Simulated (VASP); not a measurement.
Wanted: the native input for a VASP 6.6.1 run.

```
Task                   : single point
Functional             : PBE
Potentials or basis    : VASP PAW PBE potentials, release 64 (Zr_sv, C)
Cutoff                 : 520 eV
k mesh                 : 12 × 12 × 8
Occupations            : gaussian, width 0.1 eV
Spin                   : no spin polarisation
Dipole correction      : no
Further INCAR settings : ALGO = Normal; EDIFF = 1e-06; NBANDS = 24
```

The structure of ZrC lies in POSCAR:

```
ZrC
1.0
    3.3914762718      0.0000000000      0.0000000000
   -1.6957381359      2.9371046077      0.0000000000
    0.0000000000      0.0000000000      5.2900530000
Zr C
2 2
Direct
    0.3333333300      0.6666666700      0.2500000000
    0.6666666700      0.3333333300      0.7500000000
    0.0265371162      0.0000000000      0.0000000000
    0.0000000000      0.0000000000      0.5000000000
```

This cell differs from its parent crystal: one atom moved.

The input as run:

INCAR

```
SYSTEM = ZrC
  PREC = Accurate
  ENCUT = 520
  EDIFF = 1E-6
  ISMEAR = 0
  SIGMA = 0.1
  LREAL = .False.
  LASPH = .True.
  NELM = 60
  ALGO = Normal
  ISIF = 2
  LWAVE = .False.
  LCHARG = .False.
  GGA = PE
  NBANDS = 24
```

KPOINTS

```
regular mesh
0
Gamma
  12 12 8
  0 0 0
```

Potentials or basis: VASP PAW PBE potentials, release 64 (Zr_sv, C).

Launch:

```console
$ cat potpaw_PBE.64/Zr_sv/POTCAR potpaw_PBE.64/C/POTCAR > POTCAR
$ mpirun -np 1 vasp_std > vasp.out
```

Results of the run:

The pressure is -1.7 GPa. The largest force is 1.004 eV/Å and the band gap on the k mesh is zero (bands 16 and 17 overlap by 1.26 eV).

Caveat: the cell differs from its parent crystal (one atom moved); forces of over 1 eV/Å act on the atoms, so gaps and moduli don't describe the material at rest.

Run time: 6.5 min on 1 thread of Intel(R) Xeon(R) Platinum 8259CL CPU @ 2.50GHz (Skylake/Cascade Lake), with other jobs on the host, peak memory 0.43 GiB.
